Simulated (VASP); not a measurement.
Input of a VASP 6.6.1 run:

POSCAR

```
B
1.0
    2.4493175829      1.4141141658      4.1714257930
   -2.4493175829      1.4141141658      4.1714257930
    0.0000000000     -2.8282283316      4.1714257930
B
12
Direct
    0.0098745644      0.6544137913      0.0098745644
    0.0098745644      0.0098745644      0.6544137913
    0.6544137913      0.0098745644      0.0098745644
    0.9901254356      0.3455862087      0.9901254356
    0.3455862087      0.9901254356      0.9901254356
    0.9901254356      0.9901254356      0.3455862087
    0.2205007073      0.6317616316      0.2205007073
    0.2205007073      0.2205007073      0.6317616316
    0.6317616316      0.2205007073      0.2205007073
    0.7794992927      0.3682383684      0.7794992927
    0.3682383684      0.7794992927      0.7794992927
    0.7794992927      0.7794992927      0.3682383684
```

INCAR.step1

```
SYSTEM = B
ALGO = Normal
EDIFF = 1E-5
ENCUT = 550
GGA = PE
GGA_COMPAT = .False.
ISMEAR = 0
LASPH = .True.
LCHARG = .False.
LREAL = .False.
LWAVE = .True.
NBANDS = 30
NELM = 120
PREC = Accurate
SIGMA = 0.01
```

INCAR.step2

```
SYSTEM = B
ALGO = Normal
EDIFF = 1E-6
ENCUT = 550
GGA_COMPAT = .False.
ISIF = 2
ISMEAR = 0
ISTART = 1
LASPH = .True.
LCHARG = .False.
LMIXTAU = .True.
LREAL = .False.
LWAVE = .False.
METAGGA = R2SCAN
NBANDS = 30
NELM = 120
PREC = Accurate
SIGMA = 0.01
```

The input KPOINTS:

```
k-points
0
Gamma
  6 6 6
  0 0 0
```

Potentials or basis: VASP PAW PBE potentials, release 64 (B).

Run with:

```bash
$ cat potpaw_PBE.64/B/POTCAR > POTCAR
$ cp INCAR.step1 INCAR
$ mpirun -np 1 vasp_std > vasp.out
$ cp INCAR.step2 INCAR
$ mpirun -np 1 vasp_std > vasp.out
```

(1) Predict the band gap on the k mesh.

(2) What does it give for the pressure?

(3) Estimate the largest force.

Results:

(1) 1.64 eV (least direct gap 2.06 eV).

(2) 0.2 GPa.

(3) 0.021 eV/Å.

Caveat: the PAW data sets were made with another functional, which shifts forces and pressure a little.

Cost: the r2SCAN single point behind this (12 atoms in its input) took 6.9 min of wall time on one MPI rank of Intel Xeon (Emerald Rapids). The host was shared, so the time is rough.
